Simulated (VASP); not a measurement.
# Al2O3 (P1) in VASP: further runs

The runs below take Al2O3 through single point, with LDA.

Everything below comes from runs of VASP 6.6.1. Logs are shortened: lines on timing, memory, paths and dates and some standing lists are left out, and cuts for length are marked.

**1. The cell of the first run**

The typed cell holds 5 atoms: a = 2.844 Å, b = 2.852 Å, c = 9.258 Å, α = 89.97°, β = 90.04°, γ = 120.18°.

**2. Single point, LDA**

Input file INCAR:

```
SYSTEM = Al2O3
ALGO = Normal ; EDIFF = 1E-6
ENCUT = 520 ; GGA = CA
ISIF = 2 ; ISMEAR = 0
LASPH = .True. ; LCHARG = .False.
LREAL = .False. ; LWAVE = .False.
NBANDS = 20 ; NELM = 80
PREC = Accurate ; SIGMA = 0.01
```

Input file KPOINTS:

```
k-points
0
Gamma
  3 3 1
  0 0 0
```

Input file POSCAR:

```
Al2O3
1.0
    2.8442291306     -0.0065801462     -0.0009062213
   -1.4277965065      2.4687786642      0.0007621117
   -0.0029393417      0.0011523097      9.2575461605
Al O
2 3
Direct
    0.0175728637      0.0229338966      0.1474129856
    0.0016374999     -0.0047061099      0.8519060278
    0.3489277136      0.6881185084      0.2183099787
    0.6694383988      0.3412074387     -0.0002208255
    0.3339531883      0.6628446083      0.7807660358
```

Potentials or basis: VASP PAW LDA potentials, release 64 (Al, O).

Started as:

```bash
cat potpaw_LDA.64/Al/POTCAR potpaw_LDA.64/O/POTCAR > POTCAR
mpirun -np 1 vasp_std > vasp.out
```

OUTCAR:

```text
SYSTEM = Al2O3
   EDIFF = 1E-6
   ENCUT = 520
   GGA = CA
   ISIF = 2
   ISMEAR = 0
   LASPH = .True.
   LREAL = .False.
   NELM = 80
   PREC = Accurate

 ion  position               nearest neighbor table
   1  0.018  0.023  0.147-   3 1.77   3 1.77   3 1.77   4 2.11   4 2.14   4 2.17   2 2.74
   2  0.002  0.995  0.852-   5 1.77   5 1.77   5 1.77   4 2.12   4 2.14   4 2.16   1 2.74
   3  0.349  0.688  0.218-   1 1.77   1 1.77   1 1.77
   4  0.669  0.341  1.000-   1 2.11   2 2.12   2 2.14   1 2.14   2 2.16   1 2.17
   5  0.334  0.663  0.781-   2 1.77   2 1.77   2 1.77

  LATTYP: Found a triclinic cell.
 ALAT       =     2.8442368866
 B/A-ratio  =     0.9987024124
 C/A-ratio  =     3.2548437659
 COS(alpha) =     0.0001011643
 COS(beta)  =     0.0006364114
 COS(gamma) =     0.4966412755

  Lattice vectors:

 A1 = (  -2.8442291306,   0.0065801462,   0.0009062213)
 A2 = (  -1.4164326241,  -2.4621985180,   0.0001441096)
 A3 = (  -0.0029393417,   0.0011523097,   9.2575461605)

Analysis of symmetry for initial positions (statically):
=====================================================================
 Subroutine PRICEL returns:
 Original cell was already a primitive cell.

 Routine SETGRP: Setting up the symmetry group for a
 triclinic supercell.

 Subroutine GETGRP returns: Found  1 space group operations
 (whereof  1 operations were pure point group operations)
 out of a pool of  2 trial point group operations.

The static configuration has the point symmetry C_1 .

Analysis of symmetry for dynamics (positions and initial velocities):
=====================================================================
 Subroutine PRICEL returns:
 Original cell was already a primitive cell.

 Routine SETGRP: Setting up the symmetry group for a
 triclinic supercell.

 Subroutine GETGRP returns: Found  1 space group operations
 (whereof  1 operations were pure point group operations)
 out of a pool of  2 trial point group operations.

The dynamic configuration has the point symmetry C_1 .

 Subroutine INISYM returns: Found  1 space group operations
 (whereof  1 operations are pure point group operations),
 and found     1 'primitive' translations

----------------------------------------------------------------------------------------

                                     Primitive cell

  volume of cell :      64.9174

  direct lattice vectors                    reciprocal lattice vectors
     2.844229131 -0.006580146 -0.000906221     0.352060197  0.203610903  0.000086438
    -1.427796507  2.468778664  0.000762112     0.000938346  0.405601288 -0.000050188
    -0.002939342  0.001152310  9.257546161     0.000034386 -0.000013459  0.108019998

  length of vectors
     2.844236887  2.851924182  9.257546699     0.406698647  0.405602376  0.108020004

  position of ions in fractional coordinates (direct lattice)
     0.017572864  0.022933897  0.147412986
     0.001637500  0.995293890  0.851906028
     0.348927714  0.688118508  0.218309979
     0.669438399  0.341207439  0.999779174
     0.333953188  0.662844608  0.780766036

  ion indices of the primitive-cell ions
   primitive index   ion index
                 1           1
                 2           2
                 3           3
                 4           4
                 5           5

----------------------------------------------------------------------------------------

 KPOINTS: k-points

Automatic generation of k-mesh.
 Grid dimensions read from file:
 generate k-points for:    3    3    1

 Generating k-lattice:

  Cartesian coordinates                     Fractional coordinates (reciprocal lattice)
     0.117353399  0.067870301  0.000028813     0.333333333  0.000000000  0.000000000
     0.000312782  0.135200429 -0.000016729    -0.000000000  0.333333333  0.000000000
     0.000034386 -0.000013459  0.108019998     0.000000000  0.000000000  1.000000000

  Length of vectors
     0.135566216  0.135200792  0.108020004

  Shift w.r.t. Gamma in fractional coordinates (k-lattice)
     0.000000000  0.000000000  0.000000000

 Subroutine IBZKPT returns following result:
 ===========================================

 Found      5 irreducible k-points:

 Following reciprocal coordinates:
            Coordinates               Weight
  0.000000  0.000000  0.000000      1.000000
  0.333333  0.000000  0.000000      2.000000
 -0.000000  0.333333 -0.000000      2.000000
  0.333333  0.333333 -0.000000      2.000000
 -0.333333  0.333333  0.000000      2.000000
   k-points           NKPTS =      5   k-points in BZ     NKDIM =      5   number of bands    NBANDS=     20
   number of dos      NEDOS =    301   number of ions     NIONS =      5
   total plane-waves  NPLWV =  40320
   dimension x,y,z NGX =    24 NGY =   24 NGZ =   70
   dimension x,y,z NGXF=    48 NGYF=   48 NGZF=  140
   ions per type =               2   3
   NGX,Y,Z   is equivalent  to a cutoff of  14.03, 13.99, 12.57 a.u.
   NGXF,Y,Z  is equivalent  to a cutoff of  28.06, 27.98, 25.14 a.u.
 SYSTEM =  Al2O3
   PREC   = accura    normal or accurate (medium, high low for compatibility)
   ISTART =      0    job   : 0-new  1-cont  2-samecut
   ICHARG =      2    charge: 1-file 2-atom 10-const
   ISPIN  =      1    spin polarized calculation?
   LNONCOLLINEAR =      F non collinear calculations
   LSORBIT =      F    spin-orbit coupling
   LASPH  =      T    aspherical Exc in radial PAW
   ENCUT  =  520.0 eV  38.22 Ry    6.18 a.u.   5.29  5.30 17.21*2*pi/ulx,y,z
   NELM   =     80;   NELMIN=  2; NELMDL= -5     # of ELM steps
   EDIFF  = 0.1E-05   stopping-criterion for ELM
   LREAL  =      F    real-space projection
   EDIFFG = 0.1E-04   stopping-criterion for IOM
   NSW    =      0    number of steps for IOM
   IBRION =     -1    ionic relax: 0-MD 1-quasi-New 2-CG
   NFREE  =      0    steps in history (QN), initial steepest desc. (CG)
   ISIF   =      2    stress and relaxation
   ISYM   =      2    0-nonsym 1-usesym 2-fastsym
   POTIM  = 0.5000    time-step for ionic-motion
   TEBEG  =    0.0;   TEEND  =   0.0 temperature during run
   PSTRESS=    0.0 pullay stress
   NELECT =      24.0000    total number of electrons
   NUPDOWN=      -1.0000    fix difference up-down
   EMIN   =  10.00;   EMAX   =-10.00  energy-range for DOS
   EFERMI =   0.00;   METHOD = LEGACY
   ISMEAR =     0;   SIGMA  =   0.01  broadening in eV -4-tet -1-fermi 0-gaus
   EFERMI_NEDOS =   21; number of points for ismear=-14 and -15
   IALGO  =     38    algorithm
   IMIX   =      4    mixing-type and parameters
     AMIX     =   0.40;   BMIX     =  1.00
     AMIX_MAG =   1.60;   BMIX_MAG =  1.00
  volume/ion in A,a.u.               =      12.98        87.62
  Fermi-wavevector in a.u.,A,eV,Ry     =   1.174965  2.220362 18.783420  1.380542
  Thomas-Fermi vector in A             =   2.311353
   LORBIT       =      0    0 simple, 1 ext, 2 COOP (PROOUT), +10 PAW based schemes
   GGA     = CA    functional components
   LHFCALC =     F    Hartree Fock is set to
   AEXX    =    0.0000 exact exchange contribution
   IVDW    =     0    specifies the selected vdW correction
   LEPSILON=     F    determine dielectric tensor
   LRPA    =     F    only Hartree local field effects (RPA)
 non-spin polarized calculation
 Gauss-broadening in eV      SIGMA  =   0.01
  energy-cutoff  :      520.00
  volume of cell :       64.92
 maximum number of plane-waves:      1763
 NGX is ok and might be reduce to    24
   NGX = 11   NGY = 11   NGZ = 35

 number of electron      24.0000002 magnetization

 Free energy of the ion-electron system (eV)
  ---------------------------------------------------
  ext. energy  EPLUGINS =         0.00000000
  ---------------------------------------------------
  free energy    TOTEN  =       -39.99741334 eV

  energy without entropy =      -39.99741334  energy(sigma->0) =      -39.99741334

 E-fermi :   0.9435     XC(G=0):  -8.9889

 val. band max:        0.8319619099   @ k =   0.3333   0.3333  -0.0000
 cond. band min:       5.9328824135   @ k =   0.0000   0.0000   0.0000
 fundamental gap:      5.1009205036
 Fermi energy:         0.9435019620

 k-point     1 :       0.0000    0.0000    0.0000
  band No.  band energies     occupation
      1     -18.0159      2.00000
      2     -16.7774      2.00000
      3     -15.4651      2.00000
      4      -4.3321      2.00000
      5      -1.3197      2.00000
      6      -0.7846      2.00000
      7      -0.7442      2.00000
      8      -0.4744      2.00000
      9      -0.4362      2.00000
     10       0.2043      2.00000
     11       0.2444      2.00000
     12       0.5597      2.00000
     13       5.9329      0.00000
     14       8.3512      0.00000
     15       8.9601      0.00000
     16      10.1274      0.00000
     17      13.9033      0.00000
     18      15.2792      0.00000
     19      15.6290      0.00000
     20      15.8654      0.00000

 k-point     2 :       0.3333    0.0000    0.0000
  band No.  band energies     occupation
      1     -16.7308      2.00000
      2     -15.8931      2.00000
      3     -15.1666      2.00000
      4      -4.6150      2.00000
      5      -4.5216      2.00000
      6      -3.0216      2.00000
      7      -2.0747      2.00000
      8      -1.6582      2.00000
      9      -1.0557      2.00000
     10      -0.1252      2.00000
     11       0.0238      2.00000
     12       0.5307      2.00000
     13       8.6303      0.00000
     14      10.0748      0.00000
     15      10.3041      0.00000
     16      11.3492      0.00000
     17      12.3923      0.00000
     18      13.6870      0.00000
     19      13.8263      0.00000
     20      14.8103      0.00000

 k-point     3 :      -0.0000    0.3333   -0.0000
  band No.  band energies     occupation
      1     -16.7354      2.00000
      2     -15.8995      2.00000
      3     -15.1806      2.00000
      4      -4.6405      2.00000
      5      -4.4987      2.00000
      6      -3.0421      2.00000
      7      -2.0626      2.00000
      8      -1.6316      2.00000
      9      -1.0211      2.00000
     10      -0.1243      2.00000
     11       0.0442      2.00000
     12       0.5195      2.00000
     13       8.6180      0.00000
     14      10.0680      0.00000
     15      10.2959      0.00000
     16      11.3539      0.00000
     17      12.4619      0.00000
     18      13.6582      0.00000
     19      13.8125      0.00000
     20      14.7850      0.00000

 k-point     4 :       0.3333    0.3333   -0.0000
  band No.  band energies     occupation
      1     -15.5537      2.00000
      2     -15.4342      2.00000
      3     -15.3852      2.00000
      4      -4.9757      2.00000
      5      -4.5399      2.00000
      6      -3.6073      2.00000
      7      -3.2963      2.00000
      8      -3.1324      2.00000
      9      -2.1228      2.00000
     10      -0.5475      2.00000
     11      -0.2907      2.00000
     12       0.8320      2.00000
     13      10.6255      0.00000
     14      10.6495      0.00000
     15      11.8395      0.00000
     16      13.2222      0.00000
     17      13.7592      0.00000
     18      13.8323      0.00000
     19      13.9561      0.00000
     20      14.1792      0.00000

 k-point     5 :      -0.3333    0.3333    0.0000
  band No.  band energies     occupation
      1     -16.7373      2.00000
      2     -15.9024      2.00000
      3     -15.1884      2.00000
      4      -4.6512      2.00000
      5      -4.4877      2.00000
      6      -3.0514      2.00000
      7      -2.0607      2.00000
      8      -1.6143      2.00000
      9      -1.0043      2.00000
     10      -0.1232      2.00000
     11       0.0524      2.00000
     12       0.5137      2.00000
     13       8.6083      0.00000
     14      10.0796      0.00000
     15      10.2771      0.00000
     16      11.3557      0.00000
     17      12.5026      0.00000
     18      13.6593      0.00000
     19      13.7794      0.00000
     20      14.7706      0.00000

------------------------ aborting loop because EDIFF is reached ----------------------------------------

  FORCE on cell =-STRESS in cart. coord.  units (eV):
  Direction    XX          YY          ZZ          XY          YZ          ZX
  --------------------------------------------------------------------------------------
  -------------------------------------------------------------------------------------
  Total        0.3909148      0.3904041      0.1441814     -0.0067154     -0.0140178     -0.0025103
  in kB        9.6478729      9.6352694      3.5584320     -0.1657370     -0.3459639     -0.0619554
  external PRESSURE =       7.6138581 kB  Pullay stress =       0.0000000 kB

 VOLUME and BASIS-vectors are now :
 -----------------------------------------------------------------------------
  energy-cutoff  :      520.00
  volume of cell :       64.92
      direct lattice vectors                 reciprocal lattice vectors
     2.844229131 -0.006580146 -0.000906221     0.352060197  0.203610903  0.000086438
    -1.427796507  2.468778664  0.000762112     0.000938346  0.405601288 -0.000050188
    -0.002939342  0.001152310  9.257546161     0.000034386 -0.000013459  0.108019998

 POSITION                                       TOTAL-FORCE (eV/Angst)
 -----------------------------------------------------------------------------------
      0.01680      0.05667      1.36468         0.003577      0.001592     -0.014131
     -1.41892      2.45813      7.88732         0.004654      0.001946      0.000744
      0.00930      1.69677      2.02122        -0.006060     -0.006195      0.080138
      1.41392      0.83911      9.25516         0.003729      0.001597     -0.029165
      0.00114      1.63512      7.22818        -0.005900      0.001060     -0.037586
 -----------------------------------------------------------------------------------
    total drift:                               -0.000222      0.000102      0.000251

  FREE ENERGIE OF THE ION-ELECTRON SYSTEM (eV)
  ---------------------------------------------------
  free  energy   TOTEN  =       -39.9974133378 eV

  energy  without entropy=      -39.9974133378  energy(sigma->0) =      -39.99741334
```

Run time: 4.3 s. Hardware: 1 thread of Intel Xeon 6975P-C (Granite Rapids), shared host; peak memory 0.15 GiB.

Results:

| Property | Result |
| --- | --- |
| Free energy | -39.9974 eV |
| Pressure | 0.8 GPa |
| Largest force | 0.081 eV/Å |
| Band gap on the k mesh | 5.10 eV, indirect (least direct gap 5.37 eV) |

Forces in eV/Å, atoms in the order of the input:
```
Al   0.004  0.002 -0.014
Al   0.005  0.002  0.001
O   -0.006 -0.006  0.080
O    0.004  0.002 -0.029
O   -0.006  0.001 -0.038
```

Stress tensor (GPa, compression positive):
```
 0.96 -0.02 -0.01
-0.02  0.96 -0.03
-0.01 -0.03  0.36
```

Caveat: the k points lie up to 0.85 Å⁻¹ apart.

(Part 1 of 2 ends here.)
